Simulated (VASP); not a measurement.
# Zr3Si (Pm-3m) in VASP: notebook

The runs below take Zr3Si through single point, with PBEsol.

All numbers are computed with VASP 6.6.1; they aren't measurements. Logs are shortened: lines on timing, memory, paths and dates and some standing lists are left out, and cuts for length are marked.

## (1) The cell of the first run

It takes space group Pm-3m (No. 221, cubic). The conventional cell has a = 4.229 Å, b = 4.229 Å, c = 4.229 Å, α = 90.00°, β = 90.00°, γ = 90.00°. Zr (site symmetry 4/mmm) has 8 Zr at 2.99 Å and 4 Si at 2.99 Å within 3.9 Å. Si (site symmetry m-3m) has 12 Zr at 2.99 Å within 3.9 Å.

## (2) Single point, PBEsol (18.90 Å³/atom)

INCAR reads:

```
  PREC = Accurate
  ENCUT = 520
  EDIFF = 1E-6
  ISMEAR = 0
  SIGMA = 0.05
  LREAL = F
  LASPH = T
  NELM = 100
  ALGO = Normal
  ISIF = 2
  LWAVE = F
  LCHARG = T
  GGA = PS
  LELF = T
  LVHAR = T
  NBANDS = 28
```

KPOINTS reads:

```
regular mesh
0
Gamma
  8 8 8
```

POSCAR reads:

```
Zr3Si
1.0
    4.2287128324      0.0000000000      0.0000000000
    0.0000000000      4.2287128324      0.0000000000
    0.0000000000      0.0000000000      4.2287128324
Zr Si
3 1
Direct
    0.0000000000      0.5000000000      0.5000000000
    0.5000000000      0.5000000000      0.0000000000
    0.5000000000      0.0000000000      0.5000000000
    0.0000000000      0.0000000000      0.0000000000
```

Potentials or basis: VASP PAW PBE potentials, release 64 (Zr_sv, Si).

Launch:

```bash
cat potpaw_PBE.64/Zr_sv/POTCAR potpaw_PBE.64/Si/POTCAR > POTCAR
mpirun -np 1 vasp_std > vasp.out
```

OUTCAR:

```text
PREC = Accurate
   ENCUT = 520
   EDIFF = 1E-6
   ISMEAR = 0
   LREAL = F
   LASPH = T
   NELM = 100
   ISIF = 2
   GGA = PS

 ion  position               nearest neighbor table
   1  0.000  0.500  0.500-   2 2.99   3 2.99   4 2.99   2 2.99   4 2.99   3 2.99   4 2.99   4 2.99
                             2 2.99   3 2.99   2 2.99   3 2.99
   2  0.500  0.500  0.000-   1 2.99   3 2.99   4 2.99   1 2.99   3 2.99   3 2.99   4 2.99   3 2.99
                             1 2.99   4 2.99   1 2.99   4 2.99
   3  0.500  0.000  0.500-   1 2.99   2 2.99   4 2.99   2 2.99   4 2.99   1 2.99   2 2.99   2 2.99
                             1 2.99   4 2.99   4 2.99   1 2.99
   4  0.000  0.000  0.000-   1 2.99   2 2.99   3 2.99   1 2.99   3 2.99   1 2.99   2 2.99   1 2.99
                             2 2.99   3 2.99   3 2.99   2 2.99

  LATTYP: Found a simple cubic cell.
 ALAT       =     4.2287128324

  Lattice vectors:

 A1 = (   4.2287128324,   0.0000000000,   0.0000000000)
 A2 = (   0.0000000000,   4.2287128324,   0.0000000000)
 A3 = (   0.0000000000,   0.0000000000,   4.2287128324)

Analysis of symmetry for initial positions (statically):
=====================================================================
 Subroutine PRICEL returns:
 Original cell was already a primitive cell.

 Routine SETGRP: Setting up the symmetry group for a
 simple cubic supercell.

 Subroutine GETGRP returns: Found 48 space group operations
 (whereof 48 operations were pure point group operations)
 out of a pool of 48 trial point group operations.

The static configuration has the point symmetry O_h .

Analysis of symmetry for dynamics (positions and initial velocities):
=====================================================================
 Subroutine PRICEL returns:
 Original cell was already a primitive cell.

 Routine SETGRP: Setting up the symmetry group for a
 simple cubic supercell.

 Subroutine GETGRP returns: Found 48 space group operations
 (whereof 48 operations were pure point group operations)
 out of a pool of 48 trial point group operations.

The dynamic configuration has the point symmetry O_h .

 Subroutine INISYM returns: Found 48 space group operations
 (whereof 48 operations are pure point group operations),
 and found     1 'primitive' translations

----------------------------------------------------------------------------------------

                                     Primitive cell

  volume of cell :      75.6179

  direct lattice vectors                    reciprocal lattice vectors
     4.228712832  0.000000000  0.000000000     0.236478579  0.000000000  0.000000000
     0.000000000  4.228712832  0.000000000     0.000000000  0.236478579  0.000000000
     0.000000000  0.000000000  4.228712832     0.000000000  0.000000000  0.236478579

  length of vectors
     4.228712832  4.228712832  4.228712832     0.236478579  0.236478579  0.236478579

  position of ions in fractional coordinates (direct lattice)
     0.000000000  0.500000000  0.500000000
     0.500000000  0.500000000  0.000000000
     0.500000000  0.000000000  0.500000000
     0.000000000  0.000000000  0.000000000

  ion indices of the primitive-cell ions
   primitive index   ion index
                 1           1
                 2           2
                 3           3
                 4           4

----------------------------------------------------------------------------------------

 KPOINTS: regular mesh

Automatic generation of k-mesh.
 Grid dimensions read from file:
 generate k-points for:    8    8    8

 Generating k-lattice:

  Cartesian coordinates                     Fractional coordinates (reciprocal lattice)
     0.029559822  0.000000000  0.000000000     0.125000000  0.000000000  0.000000000
     0.000000000  0.029559822  0.000000000     0.000000000  0.125000000  0.000000000
     0.000000000  0.000000000  0.029559822     0.000000000  0.000000000  0.125000000

  Length of vectors
     0.029559822  0.029559822  0.029559822

  Shift w.r.t. Gamma in fractional coordinates (k-lattice)
     0.000000000  0.000000000  0.000000000

 Subroutine IBZKPT returns following result:
 ===========================================

 Found     35 irreducible k-points:

 Following reciprocal coordinates:
            Coordinates               Weight
  0.000000  0.000000  0.000000      1.000000
  0.125000  0.000000  0.000000      6.000000
  0.250000  0.000000  0.000000      6.000000
  0.375000  0.000000  0.000000      6.000000
  0.500000  0.000000  0.000000      3.000000
  0.125000  0.125000  0.000000     12.000000
[... 16 lines left out ...]
  0.375000  0.375000  0.125000     24.000000
  0.500000  0.375000  0.125000     24.000000
 [... further k-points ...]
   k-points           NKPTS =     35   k-points in BZ     NKDIM =     35   number of bands    NBANDS=     28
   number of dos      NEDOS =    301   number of ions     NIONS =      4
   total plane-waves  NPLWV =  32768
   dimension x,y,z NGX =    32 NGY =   32 NGZ =   32
   dimension x,y,z NGXF=    64 NGYF=   64 NGZF=   64
   ions per type =               3   1
   NGX,Y,Z   is equivalent  to a cutoff of  12.58, 12.58, 12.58 a.u.
   NGXF,Y,Z  is equivalent  to a cutoff of  25.16, 25.16, 25.16 a.u.
 SYSTEM =  unknown system
   PREC   = accura    normal or accurate (medium, high low for compatibility)
   ISTART =      0    job   : 0-new  1-cont  2-samecut
   ICHARG =      2    charge: 1-file 2-atom 10-const
   ISPIN  =      1    spin polarized calculation?
   LNONCOLLINEAR =      F non collinear calculations
   LSORBIT =      F    spin-orbit coupling
   LASPH  =      T    aspherical Exc in radial PAW
   ENCUT  =  520.0 eV  38.22 Ry    6.18 a.u.   7.86  7.86  7.86*2*pi/ulx,y,z
   NELM   =    100;   NELMIN=  2; NELMDL= -5     # of ELM steps
   EDIFF  = 0.1E-05   stopping-criterion for ELM
   LREAL  =      F    real-space projection
   EDIFFG = 0.1E-04   stopping-criterion for IOM
   NSW    =      0    number of steps for IOM
   IBRION =     -1    ionic relax: 0-MD 1-quasi-New 2-CG
   NFREE  =      0    steps in history (QN), initial steepest desc. (CG)
   ISIF   =      2    stress and relaxation
   ISYM   =      2    0-nonsym 1-usesym 2-fastsym
   POTIM  = 0.5000    time-step for ionic-motion
   TEBEG  =    0.0;   TEEND  =   0.0 temperature during run
   PSTRESS=    0.0 pullay stress
   NELECT =      40.0000    total number of electrons
   NUPDOWN=      -1.0000    fix difference up-down
   EMIN   =  10.00;   EMAX   =-10.00  energy-range for DOS
   EFERMI =   0.00;   METHOD = LEGACY
   ISMEAR =     0;   SIGMA  =   0.05  broadening in eV -4-tet -1-fermi 0-gaus
   EFERMI_NEDOS =   21; number of points for ismear=-14 and -15
   IALGO  =     38    algorithm
   IMIX   =      4    mixing-type and parameters
     AMIX     =   0.40;   BMIX     =  1.00
     AMIX_MAG =   1.60;   BMIX_MAG =  1.00
  volume/ion in A,a.u.               =      18.90       127.57
  Fermi-wavevector in a.u.,A,eV,Ry     =   1.323996  2.501989 23.850538  1.752965
  Thomas-Fermi vector in A             =   2.453563
   LORBIT       =      0    0 simple, 1 ext, 2 COOP (PROOUT), +10 PAW based schemes
   GGA     = PS    functional components
   LHFCALC =     F    Hartree Fock is set to
   AEXX    =    0.0000 exact exchange contribution
   IVDW    =     0    specifies the selected vdW correction
   LEPSILON=     F    determine dielectric tensor
   LRPA    =     F    only Hartree local field effects (RPA)
 non-spin polarized calculation
 Gauss-broadening in eV      SIGMA  =   0.05
  energy-cutoff  :      520.00
  volume of cell :       75.62
 maximum number of plane-waves:      2064
 NGX is ok and might be reduce to    32

 number of electron      39.9999999 magnetization

 Free energy of the ion-electron system (eV)
  ---------------------------------------------------
  ext. energy  EPLUGINS =         0.00000000
  ---------------------------------------------------
  free energy    TOTEN  =       -34.66944350 eV

  energy without entropy =      -34.66282967  energy(sigma->0) =      -34.66613659

 E-fermi :  10.2842     XC(G=0): -11.7051

 val. band max:       10.2739158059   @ k =   0.5000   0.5000   0.1250
 cond. band min:      10.2848334636   @ k =   0.3750   0.1250   0.0000
 fundamental gap:      0.0109176577
 Fermi energy:        10.2842000045

 k-point     1 :       0.0000    0.0000    0.0000
  band No.  band energies     occupation
      1     -38.2515      2.00000
      2     -37.9308      2.00000
      3     -37.9308      2.00000
      4     -16.8229      2.00000
      5     -16.8229      2.00000
      6     -16.8229      2.00000
[... 20 lines left out ...]
     27      15.0897      0.00000
     28      15.0897      0.00000

 k-point     2 :       0.1250    0.0000    0.0000
  band No.  band energies     occupation
      1     -38.2408      2.00000
      2     -37.9418      2.00000
      3     -37.9307      2.00000
      4     -16.7976      2.00000
      5     -16.7976      2.00000
      6     -16.7868      2.00000
[... 20 lines left out ...]
     27      14.7589      0.00000
     28      15.1044      0.00000

 k-point     3 :       0.2500    0.0000    0.0000
  band No.  band energies     occupation
      1     -38.2111      2.00000
      2     -37.9721      2.00000
      3     -37.9302      2.00000
      4     -16.7285      2.00000
      5     -16.7285      2.00000
      6     -16.6822      2.00000
[... 20 lines left out ...]
     27      14.6888      0.00000
     28      14.8967      0.00000

 k-point     4 :       0.3750    0.0000    0.0000
  band No.  band energies     occupation
      1     -38.1706      2.00000
      2     -38.0132      2.00000
      3     -37.9297      2.00000
      4     -16.6406      2.00000
      5     -16.6406      2.00000
      6     -16.5247      2.00000
[... 20 lines left out ...]
     27      13.8005      0.00000
     28      13.8306      0.00000

 k-point     5 :       0.5000    0.0000    0.0000
  band No.  band energies     occupation
      1     -38.1453      2.00000
      2     -38.0387      2.00000
      3     -37.9295      2.00000
      4     -16.5932      2.00000
      5     -16.5932      2.00000
      6     -16.4004      2.00000
[... 20 lines left out ...]
     27      13.1968      0.00000
     28      13.2341      0.00000

 k-point     6 :       0.1250    0.1250    0.0000
  band No.  band energies     occupation
      1     -38.2304      2.00000
      2     -37.9466      2.00000
      3     -37.9362      2.00000
      4     -16.8152      2.00000
      5     -16.7720      2.00000
      6     -16.7134      2.00000
[... 463 lines left out ...]
      5     -16.5851      2.00000
      6     -16.4660      2.00000
[... 20 lines left out ...]
     27      13.5351      0.00000
     28      14.0214      0.00000

 k-point    22 :       0.5000    0.2500    0.1250
  band No.  band energies     occupation
      1     -38.1076      2.00000
      2     -38.0375      2.00000
      3     -37.9666      2.00000
      4     -16.7515      2.00000
      5     -16.6534      2.00000
      6     -16.4556      2.00000
[... 20 lines left out ...]
     27      13.6053      0.00000
     28      14.0126      0.00000

 k-point    23 :       0.3750    0.3750    0.1250
  band No.  band energies     occupation
      1     -38.0993      2.00000
      2     -38.0213      2.00000
      3     -37.9904      2.00000
      4     -16.8188      2.00000
      5     -16.6849      2.00000
      6     -16.4518      2.00000
[... 20 lines left out ...]
     27      13.6563      0.00000
     28      13.6590      0.00000

 k-point    24 :       0.5000    0.3750    0.1250
  band No.  band energies     occupation
      1     -38.0750      2.00000
      2     -38.0369      2.00000
      3     -37.9987      2.00000
      4     -16.7839      2.00000
      5     -16.7605      2.00000
      6     -16.4590      2.00000
[... 20 lines left out ...]
     27      13.2917      0.00000
     28      13.9087      0.00000

 [... further k-points ...]

------------------------ aborting loop because EDIFF is reached ----------------------------------------

  FORCE on cell =-STRESS in cart. coord.  units (eV):
  Direction    XX          YY          ZZ          XY          YZ          ZX
  --------------------------------------------------------------------------------------
  -------------------------------------------------------------------------------------
  Total        1.2274836      1.2274836      1.2274836      0.0000000     -0.0000000      0.0000000
  in kB       26.0076842     26.0076842     26.0076842      0.0000000     -0.0000000      0.0000000
  external PRESSURE =      26.0076842 kB  Pullay stress =       0.0000000 kB

 VOLUME and BASIS-vectors are now :
 -----------------------------------------------------------------------------
  energy-cutoff  :      520.00
  volume of cell :       75.62
      direct lattice vectors                 reciprocal lattice vectors
     4.228712832  0.000000000  0.000000000     0.236478579  0.000000000  0.000000000
     0.000000000  4.228712832  0.000000000     0.000000000  0.236478579  0.000000000
     0.000000000  0.000000000  4.228712832     0.000000000  0.000000000  0.236478579

 POSITION                                       TOTAL-FORCE (eV/Angst)
 -----------------------------------------------------------------------------------
      0.00000      2.11436      2.11436         0.000000      0.000000      0.000000
      2.11436      2.11436      0.00000         0.000000      0.000000      0.000000
      2.11436      0.00000      2.11436         0.000000      0.000000      0.000000
      0.00000      0.00000      0.00000         0.000000      0.000000      0.000000
 -----------------------------------------------------------------------------------
    total drift:                                0.000000     -0.000000     -0.000000

  FREE ENERGIE OF THE ION-ELECTRON SYSTEM (eV)
  ---------------------------------------------------
  free  energy   TOTEN  =       -34.6694435047 eV

  energy  without entropy=      -34.6628296717  energy(sigma->0) =      -34.66613659
```

Wall time 31 s (1 thread of Intel Xeon 6975P-C (Granite Rapids), shared host); peak memory 0.2 GiB.

Results:

| Property | Result |
| --- | --- |
| Free energy | -34.6694 eV |
| Pressure | 2.6 GPa |
| Band gap on the k mesh | zero (bands 20 and 21 overlap by 1.16 eV) |

Caveat: the PAW data sets were made with another functional, which shifts forces and pressure a little.

## (3) Single point, PBEsol (19.29 Å³/atom)

This run uses another cell than the first one, of 19.29 Å³/atom.

INCAR reads:

```
PREC = Accurate ; ENCUT = 520
EDIFF = 1E-6 ; ISMEAR = 0
SIGMA = 0.05 ; LREAL = F
LASPH = T ; NELM = 100
ALGO = Normal ; ISIF = 2
LWAVE = F ; LCHARG = F
GGA = PS ; NBANDS = 28
```

KPOINTS is that of step 2.

POSCAR reads:

```
Zr3Si
1.0
    4.2572860831      0.0000000000      0.0000000000
    0.0000000000      4.2572860831      0.0000000000
    0.0000000000      0.0000000000      4.2572860831
Zr Si
3 1
Direct
    0.0000000000      0.5000000000      0.5000000000
    0.5000000000      0.5000000000      0.0000000000
    0.5000000000      0.0000000000      0.5000000000
    0.0000000000      0.0000000000      0.0000000000
```

Potentials or basis: VASP PAW PBE potentials, release 64 (Zr_sv, Si).

Launch:

```bash
cat potpaw_PBE.64/Zr_sv/POTCAR potpaw_PBE.64/Si/POTCAR > POTCAR
mpirun -np 1 vasp_std > vasp.out
```

Wall time 23 s (1 thread of Intel Xeon 6975P-C (Granite Rapids), shared host); peak memory 0.2 GiB.

It converged, with:

| Quantity | Value |
| --- | --- |
| Free energy | -34.6830 eV |
| Pressure | 0.1 GPa |
| Band gap on the k mesh | zero (bands 20 and 21 overlap by 1.15 eV) |

Levels at points of the mesh, in eV from the Fermi level:
```
           k point  band 16  band 17  band 18  band 19  band 20  band 21  band 22  band 23  band 24  band 25
(0.00, 0.00, 0.00)    -2.62    -2.11    -2.11    -2.11    -0.47    -0.47    -0.47     2.24     2.24     2.24
(0.50, 0.00, 0.00)    -2.54    -2.54    -1.40    -0.77     0.62     0.62     0.74     0.84     1.92     2.29
(0.50, 0.50, 0.00)    -3.17    -1.00    -0.76    -0.76    -0.46     0.67     0.67     1.35     2.07     2.07
(0.50, 0.50, 0.50)    -2.67    -1.93    -1.93    -1.93     0.63     0.63     0.63     1.99     1.99     1.99
```

Caveat: the PAW data sets were made with another functional, which shifts forces and pressure a little.

## (4) Single point, PBEsol (19.52 Å³/atom)

This run uses another cell than the first one, of 19.52 Å³/atom.

INCAR reads:

```
PREC     = Accurate       # precision mode
ENCUT    = 520            # plane-wave cutoff, eV
EDIFF    = 1E-7           # SCF threshold, eV
ISMEAR   = 0              # smearing method
SIGMA    = 0.05           # smearing width, eV
LREAL    = F              # projectors in reciprocal space
LASPH    = T              # aspherical terms in the spheres
NELM     = 80             # most SCF steps
ALGO     = Normal         # electronic algorithm
ISIF     = 2              # what is computed and relaxed
LWAVE    = F              # write WAVECAR
LCHARG   = F              # write CHGCAR
GGA      = PS             # functional
NBANDS   = 28             # bands
```

KPOINTS reads:

```
Automatic mesh
0
Gamma
  8 8 8
```

POSCAR reads:

```
Zr3Si
1.0
    4.2742365147      0.0000000000      0.0000000000
    0.0000000000      4.2742365147      0.0000000000
    0.0000000000      0.0000000000      4.2742365147
Zr Si
3 1
Direct
    0.0000000000      0.5000000000      0.5000000000
    0.5000000000      0.5000000000      0.0000000000
    0.5000000000      0.0000000000      0.5000000000
    0.0000000000      0.0000000000      0.0000000000
```

Launch:

```bash
cat potpaw_PBE.64/Zr_sv/POTCAR potpaw_PBE.64/Si/POTCAR > POTCAR
mpirun -np 1 vasp_std > vasp.out
```

It took 24 s on 1 thread of Intel Xeon 6975P-C (Granite Rapids), shared host; peak memory 0.21 GiB.

Results (log left out):

```yaml
Free_energy: -34.6800 eV
Pressure: -1.3 GPa
Band_gap_on_the_k_mesh: zero (bands 20 and 21 overlap by 1.15 eV)
```

Levels at points of the mesh, in eV from the Fermi level:
```
           k point  band 17  band 18  band 19  band 20  band 21  band 22  band 23  band 24
(0.00, 0.00, 0.00)    -2.07    -2.07    -2.07    -0.48    -0.48    -0.48     2.22     2.22
(0.50, 0.00, 0.00)    -2.51    -1.37    -0.76     0.60     0.60     0.74     0.83     1.90
(0.50, 0.50, 0.00)    -1.03    -0.75    -0.75    -0.46     0.66     0.66     1.34     2.05
(0.50, 0.50, 0.50)    -1.93    -1.93    -1.93     0.63     0.63     0.63     1.98     1.98
```

Caveat: the PAW data sets were made with another functional, which shifts forces and pressure a little.

## (5) The runs side by side

```csv
cell,gap on the mesh (eV),pressure (GPa)
"a = 4.229 Å, 4 atoms",none,2.6
"a = 4.257 Å, 4 atoms",none,0.1
"a = 4.274 Å, 4 atoms",none,-1.3
```

Alike in all rows: task single point; level PBEsol; potentials or basis VASP PAW PBE potentials, release 64 (Zr_sv, Si); no spin polarisation; k mesh 8 × 8 × 8; cutoff (eV) 520; smearing gaussian 0.05 eV.

Caveats: the PAW data sets were made with another functional, which shifts forces and pressure a little.

Total energies depend on the potentials used, so only differences within one code and one set of settings carry meaning.
